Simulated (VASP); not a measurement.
# GePt (Pnma) in VASP: further runs

GePt is run at these levels: LDA; tasks: single point.

Program: VASP 6.6.1. These are calculated values, not measurements. Logs are shortened: lines on timing, memory, paths and dates and some standing lists are left out, and cuts for length are marked.

## Step 1: The cell of the first run

Symmetry: Pnma, No. 62, orthorhombic system. Conventional cell: a = 5.705 Å, b = 3.676 Å, c = 6.047 Å, α = 90.00°, β = 90.00°, γ = 90.00°. Ge (site symmetry m) has 6 Pt at 2.47 to 2.64 Å and 2 Ge at 3.00 Å within 3.3 Å. Pt (site symmetry m) has 6 Ge at 2.47 to 2.64 Å and 4 Pt at 2.94 to 2.96 Å within 3.3 Å.

## Step 2: Single point, LDA

Input file INCAR:

```
SYSTEM = GePt
  PREC = Accurate
  ENCUT = 520
  EDIFF = 1E-7
  ISMEAR = 0
  SIGMA = 0.1
  LREAL = .False.
  LASPH = .True.
  NELM = 60
  ALGO = Normal
  ISIF = 2
  LWAVE = .False.
  LCHARG = .False.
  GGA = CA
  NBANDS = 58
  KPAR = 4
```

Input file KPOINTS:

```
Automatic mesh
0
Gamma
  6 10 6
  0 0 0
```

Input file POSCAR:

```
GePt
1.0
    5.7048931534      0.0000000000      0.0000000000
    0.0000000000      3.6758715291      0.0000000000
    0.0000000000      0.0000000000      6.0467747337
Ge Pt
4 4
Direct
    0.8145955697      0.7500000000      0.5881163070
    0.1854044303      0.2500000000      0.4118836930
    0.3145955697      0.7500000000      0.9118836930
    0.6854044303      0.2500000000      0.0881163070
   -0.0009580274      0.7500000000      0.1914134314
    1.0009580274      0.2500000000      0.8085865686
    0.4990419726      0.7500000000      0.3085865686
    0.5009580274      0.2500000000      0.6914134314
```

Potentials or basis: VASP PAW LDA potentials, release 64 (Ge_d, Pt).

Launch:

```
$ cat potpaw_LDA.64/Ge_d/POTCAR potpaw_LDA.64/Pt/POTCAR > POTCAR
$ mpirun -np 4 vasp_std > vasp.out
```

OUTCAR:

```text
SYSTEM = GePt
   PREC = Accurate
   ENCUT = 520
   EDIFF = 1E-7
   ISMEAR = 0
   LREAL = .False.
   LASPH = .True.
   NELM = 60
   ISIF = 2
   GGA = CA

 ion  position               nearest neighbor table
   1  0.815  0.750  0.588-   7 2.47   6 2.51   6 2.51   5 2.62   8 2.64   8 2.64
   2  0.185  0.250  0.412-   8 2.47   5 2.51   5 2.51   6 2.62   7 2.64   7 2.64
   3  0.315  0.750  0.912-   5 2.47   8 2.51   8 2.51   7 2.62   6 2.64   6 2.64
   4  0.685  0.250  0.088-   6 2.47   7 2.51   7 2.51   8 2.62   5 2.64   5 2.64
   5  0.999  0.750  0.191-   3 2.47   2 2.51   2 2.51   1 2.62   4 2.64   4 2.64   7 2.94   7 2.94
                             6 2.96   6 2.96
   6  0.001  0.250  0.809-   4 2.47   1 2.51   1 2.51   2 2.62   3 2.64   3 2.64   8 2.94   8 2.94
                             5 2.96   5 2.96
   7  0.499  0.750  0.309-   1 2.47   4 2.51   4 2.51   3 2.62   2 2.64   2 2.64   5 2.94   5 2.94
                             8 2.96   8 2.96
   8  0.501  0.250  0.691-   2 2.47   3 2.51   3 2.51   4 2.62   1 2.64   1 2.64   6 2.94   6 2.94
                             7 2.96   7 2.96

  LATTYP: Found a simple orthorhombic cell.
 ALAT       =     3.6758715291
 B/A-ratio  =     1.5519838243
 C/A-ratio  =     1.6449907691

  Lattice vectors:

 A1 = (   0.0000000000,  -3.6758715291,   0.0000000000)
 A2 = (   5.7048931534,   0.0000000000,   0.0000000000)
 A3 = (   0.0000000000,   0.0000000000,   6.0467747337)

Analysis of symmetry for initial positions (statically):
=====================================================================
 Subroutine PRICEL returns:
 Original cell was already a primitive cell.

 Routine SETGRP: Setting up the symmetry group for a
 simple orthorhombic supercell.

 Subroutine GETGRP returns: Found  8 space group operations
 (whereof  2 operations were pure point group operations)
 out of a pool of  8 trial point group operations.

The static configuration has the point symmetry S_2 .
 The point group associated with its full space group is D_2h.

Analysis of symmetry for dynamics (positions and initial velocities):
=====================================================================
 Subroutine PRICEL returns:
 Original cell was already a primitive cell.

 Routine SETGRP: Setting up the symmetry group for a
 simple orthorhombic supercell.

 Subroutine GETGRP returns: Found  8 space group operations
 (whereof  2 operations were pure point group operations)
 out of a pool of  8 trial point group operations.

The dynamic configuration has the point symmetry S_2 .
 The point group associated with its full space group is D_2h.

 Subroutine INISYM returns: Found  8 space group operations
 (whereof  2 operations are pure point group operations),
 and found     1 'primitive' translations

----------------------------------------------------------------------------------------

                                     Primitive cell

  volume of cell :     126.8036

  direct lattice vectors                    reciprocal lattice vectors
     5.704893153  0.000000000  0.000000000     0.175288121  0.000000000  0.000000000
     0.000000000  3.675871529  0.000000000     0.000000000  0.272044328  0.000000000
     0.000000000  0.000000000  6.046774734     0.000000000  0.000000000  0.165377419

  length of vectors
     5.704893153  3.675871529  6.046774734     0.175288121  0.272044328  0.165377419

  position of ions in fractional coordinates (direct lattice)
     0.814595570  0.750000000  0.588116307
     0.185404430  0.250000000  0.411883693
     0.314595570  0.750000000  0.911883693
     0.685404430  0.250000000  0.088116307
     0.999041973  0.750000000  0.191413431
     0.000958027  0.250000000  0.808586569
     0.499041973  0.750000000  0.308586569
     0.500958027  0.250000000  0.691413431

  ion indices of the primitive-cell ions
   primitive index   ion index
                 1           1
                 2           2
                 3           3
                 4           4
                 5           5
                 6           6
                 7           7
                 8           8

----------------------------------------------------------------------------------------

 KPOINTS: Automatic mesh

Automatic generation of k-mesh.
 Grid dimensions read from file:
 generate k-points for:    6   10    6

 Generating k-lattice:

  Cartesian coordinates                     Fractional coordinates (reciprocal lattice)
     0.029214687  0.000000000  0.000000000     0.166666667  0.000000000  0.000000000
     0.000000000  0.027204433  0.000000000     0.000000000  0.100000000  0.000000000
     0.000000000  0.000000000  0.027562903     0.000000000  0.000000000  0.166666667

  Length of vectors
     0.029214687  0.027204433  0.027562903

  Shift w.r.t. Gamma in fractional coordinates (k-lattice)
     0.000000000  0.000000000  0.000000000

 Subroutine IBZKPT returns following result:
 ===========================================

 Found     96 irreducible k-points:

 Following reciprocal coordinates:
            Coordinates               Weight
  0.000000  0.000000  0.000000      1.000000
  0.166667  0.000000  0.000000      2.000000
  0.333333  0.000000  0.000000      2.000000
  0.500000  0.000000  0.000000      1.000000
  0.000000  0.100000  0.000000      2.000000
  0.166667  0.100000  0.000000      4.000000
[... 16 lines left out ...]
  0.333333  0.500000  0.000000      2.000000
  0.500000  0.500000  0.000000      1.000000
 [... further k-points ...]
   k-points           NKPTS =     96   k-points in BZ     NKDIM =     96   number of bands    NBANDS=     58
   number of dos      NEDOS =    301   number of ions     NIONS =      8
   total plane-waves  NPLWV =  56448
   dimension x,y,z NGX =    42 NGY =   28 NGZ =   48
   dimension x,y,z NGXF=    84 NGYF=   56 NGZF=   96
   ions per type =               4   4
   NGX,Y,Z   is equivalent  to a cutoff of  12.24, 12.66, 13.20 a.u.
   NGXF,Y,Z  is equivalent  to a cutoff of  24.48, 25.33, 26.39 a.u.
 SYSTEM =  GePt
   PREC   = accura    normal or accurate (medium, high low for compatibility)
   ISTART =      0    job   : 0-new  1-cont  2-samecut
   ICHARG =      2    charge: 1-file 2-atom 10-const
   ISPIN  =      1    spin polarized calculation?
   LNONCOLLINEAR =      F non collinear calculations
   LSORBIT =      F    spin-orbit coupling
   LASPH  =      T    aspherical Exc in radial PAW
   ENCUT  =  520.0 eV  38.22 Ry    6.18 a.u.  10.61  6.83 11.24*2*pi/ulx,y,z
   NELM   =     60;   NELMIN=  2; NELMDL= -5     # of ELM steps
   EDIFF  = 0.1E-06   stopping-criterion for ELM
   LREAL  =      F    real-space projection
   EDIFFG = 0.1E-05   stopping-criterion for IOM
   NSW    =      0    number of steps for IOM
   IBRION =     -1    ionic relax: 0-MD 1-quasi-New 2-CG
   NFREE  =      0    steps in history (QN), initial steepest desc. (CG)
   ISIF   =      2    stress and relaxation
   ISYM   =      2    0-nonsym 1-usesym 2-fastsym
   POTIM  = 0.5000    time-step for ionic-motion
   TEBEG  =    0.0;   TEEND  =   0.0 temperature during run
   PSTRESS=    0.0 pullay stress
   NELECT =      96.0000    total number of electrons
   NUPDOWN=      -1.0000    fix difference up-down
   EMIN   =  10.00;   EMAX   =-10.00  energy-range for DOS
   EFERMI =   0.00;   METHOD = LEGACY
   ISMEAR =     0;   SIGMA  =   0.10  broadening in eV -4-tet -1-fermi 0-gaus
   EFERMI_NEDOS =   21; number of points for ismear=-14 and -15
   IALGO  =     38    algorithm
   IMIX   =      4    mixing-type and parameters
     AMIX     =   0.40;   BMIX     =  1.00
     AMIX_MAG =   1.60;   BMIX_MAG =  1.00
  volume/ion in A,a.u.               =      15.85       106.96
  Fermi-wavevector in a.u.,A,eV,Ry     =   1.492066  2.819596 30.290119  2.226261
  Thomas-Fermi vector in A             =   2.604641
   LORBIT       =      0    0 simple, 1 ext, 2 COOP (PROOUT), +10 PAW based schemes
   GGA     = CA    functional components
   LHFCALC =     F    Hartree Fock is set to
   AEXX    =    0.0000 exact exchange contribution
   IVDW    =     0    specifies the selected vdW correction
   LEPSILON=     F    determine dielectric tensor
   LRPA    =     F    only Hartree local field effects (RPA)
 non-spin polarized calculation
 Gauss-broadening in eV      SIGMA  =   0.10
  energy-cutoff  :      520.00
  volume of cell :      126.80
 maximum number of plane-waves:      3442
   NGX = 21   NGY = 13   NGZ = 23

 number of electron      96.0000087 magnetization

 Free energy of the ion-electron system (eV)
  ---------------------------------------------------
  ext. energy  EPLUGINS =         0.00000000
  ---------------------------------------------------
  free energy    TOTEN  =       -54.82752563 eV

  energy without entropy =      -54.81635115  energy(sigma->0) =      -54.82193839

 E-fermi :   9.8951     XC(G=0): -12.8284

 val. band max:        9.8885015397   @ k =   0.3333   0.3000   0.1667
 cond. band min:       9.8997456234   @ k =   0.1667   0.5000   0.0000
 fundamental gap:      0.0112440837
 Fermi energy:         9.8950512532

 k-point     1 :       0.0000    0.0000    0.0000
  band No.  band energies     occupation
      1     -15.4283      2.00000
      2     -15.4206      2.00000
      3     -15.4180      2.00000
      4     -15.4147      2.00000
      5     -15.4035      2.00000
      6     -15.3874      2.00000
[... 50 lines left out ...]
     57      15.0973      0.00000
     58      15.7490      0.00000

 k-point     2 :       0.1667    0.0000    0.0000
  band No.  band energies     occupation
      1     -15.4276      2.00000
      2     -15.4209      2.00000
      3     -15.4172      2.00000
      4     -15.4144      2.00000
      5     -15.4030      2.00000
      6     -15.3888      2.00000
[... 50 lines left out ...]
     57      15.3995      0.00000
     58      15.6738      0.00000

 k-point     3 :       0.3333    0.0000    0.0000
  band No.  band energies     occupation
      1     -15.4259      2.00000
      2     -15.4220      2.00000
      3     -15.4154      2.00000
      4     -15.4138      2.00000
      5     -15.4013      2.00000
      6     -15.3928      2.00000
[... 1216 lines left out ...]
      3     -15.4140      2.00000
      4     -15.4140      2.00000
      5     -15.3952      2.00000
      6     -15.3952      2.00000
[... 50 lines left out ...]
     57      16.0140      0.00000
     58      16.0311      0.00000

 k-point    24 :       0.5000    0.5000    0.0000
  band No.  band energies     occupation
      1     -15.4133      2.00000
      2     -15.4133      2.00000
      3     -15.4133      2.00000
      4     -15.4133      2.00000
      5     -15.3930      2.00000
      6     -15.3930      2.00000
[... 50 lines left out ...]
     57      16.3110      0.00000
     58      16.3110      0.00000

 [... further k-points ...]
[... 5 lines left out ...]
  --------------------------------------------------------------------------------------
  -------------------------------------------------------------------------------------
  Total        0.5560256      0.5010648      0.6048183      0.0000000      0.0000000      0.0000000
  in kB        7.0254436      6.3310075      7.6419443      0.0000000      0.0000000      0.0000000
  external PRESSURE =       6.9994652 kB  Pullay stress =       0.0000000 kB

 VOLUME and BASIS-vectors are now :
 -----------------------------------------------------------------------------
  energy-cutoff  :      520.00
  volume of cell :      126.80
      direct lattice vectors                 reciprocal lattice vectors
     5.704893153  0.000000000  0.000000000     0.175288121  0.000000000  0.000000000
     0.000000000  3.675871529  0.000000000     0.000000000  0.272044328  0.000000000
     0.000000000  0.000000000  6.046774734     0.000000000  0.000000000  0.165377419

 POSITION                                       TOTAL-FORCE (eV/Angst)
 -----------------------------------------------------------------------------------
      4.64718      2.75690      3.55621         0.014739      0.000000      0.002010
      1.05771      0.91897      2.49057        -0.014739     -0.000000     -0.002010
      1.79473      2.75690      5.51396         0.014739      0.000000     -0.002010
      3.91016      0.91897      0.53282        -0.014739     -0.000000      0.002010
      5.69943      2.75690      1.15743        -0.021211     -0.000000     -0.011939
      0.00547      0.91897      4.88934         0.021211      0.000000      0.011939
      2.84698      2.75690      1.86595        -0.021211      0.000000      0.011939
      2.85791      0.91897      4.18082         0.021211      0.000000     -0.011939
 -----------------------------------------------------------------------------------
    total drift:                                0.000000     -0.000000      0.000000

  FREE ENERGIE OF THE ION-ELECTRON SYSTEM (eV)
  ---------------------------------------------------
  free  energy   TOTEN  =       -54.8275256265 eV

  energy  without entropy=      -54.8163511528  energy(sigma->0) =      -54.82193839
```

Wall time 3.4 min (4 MPI ranks of AMD EPYC 7R13 (Zen 3), shared host); peak memory 0.54 GiB.

What came out:

- Free energy: -54.8275 eV
- Pressure: 0.7 GPa
- Largest force: 0.024 eV/Å
- Band gap on the k mesh: zero (bands 48 and 49 overlap by 1.37 eV)

Forces on the atoms (eV/Å):
```
Ge   0.015  0.000  0.002
Ge  -0.015  0.000 -0.002
Ge   0.015  0.000 -0.002
Ge  -0.015  0.000  0.002
Pt  -0.021  0.000 -0.012
Pt   0.021  0.000  0.012
Pt  -0.021  0.000  0.012
Pt   0.021  0.000 -0.012
```

Caveat: spin-orbit coupling is left out, which moves the levels of the heavy elements.

(Part 1 of 2 ends here.)
